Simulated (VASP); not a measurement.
A run of VASP 6.6.1:

The input INCAR:

```
ALGO = Normal
EDIFF = 1E-6
ENCUT = 500
GGA = PS
GGA_COMPAT = False
ISIF = 2
ISMEAR = -1
LASPH = True
LCHARG = False
LREAL = False
LWAVE = False
NBANDS = 32
NELM = 120
PREC = Accurate
SIGMA = 0.01
```

KPOINTS

```
k-points
0
Gamma
  4 4 4
```

POSCAR

```
HgP2Se4
1.0
    0.0000000000      5.7707350000      0.0000000000
    5.7707350000      0.0000000000      0.0000000000
    2.8853670000      2.8853670000     -5.3612770000
Hg P Se
1 2 4
Direct
    0.0000000000      0.0000000000      0.0000000000
    0.5000000000      0.5000000000      0.0000000000
    0.7500000000      0.2500000000      0.5000000000
    0.4049000000      0.4092000000      0.7252000000
    0.5908000000      0.1301000000      0.2748000000
    0.8699000000      0.8656000000      0.7252000000
    0.1344000000      0.5951000000      0.2748000000
```

Potentials or basis: VASP PAW PBE potentials, release 64 (Hg, P, Se).

Launch:

```console
$ cat potpaw_PBE.64/Hg/POTCAR potpaw_PBE.64/P/POTCAR potpaw_PBE.64/Se/POTCAR > POTCAR
$ mpirun -np 1 vasp_std > vasp.out
```

Hardware: 1 thread of Intel(R) Xeon(R) Processor (Emerald Rapids), on a shared host.

Task: Estimate the wall time of this run.

Result: It took 80 s on 1 thread of Intel(R) Xeon(R) Processor (Emerald Rapids), on a shared host, peak memory 0.32 GiB. Counts: scf iterations 14, k points 14.
